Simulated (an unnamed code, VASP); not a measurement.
Two plane-wave programs on Hf16SiO32

```
CELL_PARAMETERS angstrom
-5.21946 5.00476 5.03268
5.21946 -5.00476 5.03268
5.21946 5.00476 -5.03268
ATOMIC_POSITIONS crystal
Hf 0.26888 0.14633 0.14992
Hf 0.76093 0.63268 0.16292
Hf 0.74385 0.14025 0.65608
Hf 0.25312 0.63430 0.64952
Hf 0.03762 0.12298 0.36264
Hf 0.50760 0.60657 0.37042
Hf 0.50526 0.10262 0.86830
Hf 0.00835 0.60035 0.87055
Hf 0.99512 0.39554 0.13453
Hf 0.46875 0.88133 0.12784
Hf 0.49600 0.39662 0.63739
Hf 0.98176 0.86889 0.63248
Hf 0.74485 0.34717 0.35090
Hf 0.23464 0.85207 0.34767
Hf 0.24486 0.35384 0.85452
Hf 0.73806 0.85527 0.86376
O 0.22555 0.36788 0.22767
O 0.74653 0.90852 0.19738
O 0.72606 0.37451 0.73413
O 0.22373 0.86701 0.72690
O 0.99238 0.01090 0.09916
O 0.47741 0.49476 0.10456
O 0.47164 0.99026 0.60086
O 0.97772 0.48756 0.60994
O 0.47694 0.11587 0.09650
O 0.97002 0.61721 0.09714
O 0.94229 0.09861 0.56293
O 0.47489 0.61904 0.60033
O 0.72450 0.37199 0.10433
O 0.22089 0.87718 0.10375
O 0.23016 0.37445 0.61298
O 0.73661 0.88337 0.63070
O 0.28741 0.13231 0.40337
O 0.79148 0.60527 0.41208
O 0.76796 0.12866 0.90937
O 0.27132 0.62153 0.90353
O 0.52420 0.37700 0.39404
O 0.02559 0.87682 0.39161
O 0.01722 0.35715 0.88666
O 0.51180 0.86205 0.88799
O 0.62702 0.13166 0.39865
O 0.13927 0.62367 0.40088
O 0.15001 0.12118 0.88897
O 0.64502 0.62067 0.90570
O 0.91918 0.26527 0.28474
O 0.33981 0.70126 0.24414
O 0.39767 0.24595 0.77113
O 0.89062 0.73800 0.77664
Si 0.73427 0.89726 0.38288
```

Alike in both runs: task single point; functional PBE; k mesh 2 × 2 × 2; occupations gaussian, width 0.05 eV; collinear spin.

|  | VASP | unnamed code |
| --- | --- | --- |
| version | VASP 6.6.1 | unnamed code |
| potentials or method | VASP PAW PBE potentials, release 64 (Hf_pv, O, Si) | scalar-relativistic, plane waves, PAW |
| plane-wave cutoff (eV) | 520 | 420 |
| valence electrons in the cell | 356 | 612 |

VASP gave:

```
gap on the k mesh at the Fermi level (eV) : 1.58
rms of the force components (eV/Å)        : 0.036
```

**Question.** What did the unnamed code give for the same quantities?

**Answer.** gap on the k mesh at the Fermi level (eV): 1.59; rms of the force components (eV/Å): 0.004.

Atom by atom the forces differ by 0.036 eV/Å (rms over components). VASP's potentials hold 356 valence electrons a cell and the unnamed code's 612, so a difference there can come from the potentials and not from the codes.

The k mesh is coarse, so the values compare programs but aren't converged. Neither program's run includes spin-orbit coupling.

Cost of the runs:

|  | VASP | unnamed code |
| --- | --- | --- |
| wall time | not given | 7.1 min |
| run on | 1 MPI rank | 4 threads |
| processor | AMD EPYC 7R13 (Zen 3) | Intel Xeon Platinum 8259CL (Skylake/Cascade Lake) |
| GPUs | 1 NVIDIA H100 GPU | none |
| launch command | `mpirun -np 1 vasp_std > vasp.out` | `dft run input.yaml --threads 4 --pin off --max-ram 10240MiB --backend cpu --events-out ev --progress --plain --runs-dir out` |

Each time is that of a single run on a host shared with other jobs, which can slow it. A time includes anything else that the run computed. The unnamed code was a development build. These times show the scale of the cost.
